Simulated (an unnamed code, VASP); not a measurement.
## Mg3CO3: VASP beside the unnamed code

```
O Mg C
1.0
     3.00859    0.00000    0.00000
    -1.50429    2.60552    0.00000
     0.00000    0.00000   23.07900
O Mg C
3 3 1
Direct
  0.33333 0.66667 0.17332
  0.00000 0.00000 0.27976
  0.66667 0.33333 0.38785
  0.66667 0.33333 0.22654
  0.33333 0.66667 0.32819
  0.00000 0.00000 0.43672
  0.33333 0.66667 0.49045
```

Alike in both runs: task single point; functional PBE; k mesh 9 × 9 × 1; occupations gaussian, width 0.05 eV; collinear spin.

|  | VASP | unnamed code |
| --- | --- | --- |
| version | VASP 6.6.1 | unnamed code |
| potentials or method | VASP PAW PBE potentials, release 64 (O, Mg, C) | scalar-relativistic, plane waves, PAW |
| plane-wave cutoff (eV) | 520 | 420 |
| valence electrons in the cell | 28 | 52 |

|  | VASP | unnamed code | unnamed code less VASP |
| --- | --- | --- | --- |
| gap on the k mesh at the Fermi level (eV) | none | none | - |
| rms of the force components (eV/Å) | 0.905 | 0.864 | -0.0410 |
| net moment per atom (μB) | 0.18 | 0.02 | -0.166 |
| size of the moment on the site where the two differ most (μB) | 0.01 | 0.82 | +0.810 |
| work function, face that differs most (eV) | 10.04 | 9.56 | -0.475 |

The net moments are unlike, so the other rows may belong to different states. Site moments also hang on the region over which each program counts them. A gap of «none» marks a metal or a gap that the smearing closes. VASP's potentials hold 28 valence electrons a cell and the unnamed code's 52, so a difference there can come from the potentials and not from the codes. The unnamed code's warnings: seeded moment not kept, vacuum below fermi.

Time and hardware:

- unnamed code: 6 s of wall time on 2 threads of an AMD EPYC 9R45 (Zen 5), started by `dft run input.yaml --threads 2 --pin off --max-ram 6144MiB --backend cpu --events-out ev --progress --plain --runs-dir out`.

Each run was timed once on a host shared with other jobs, which can slow it. A run may also have computed things that aren't shown. The unnamed code was a development build.
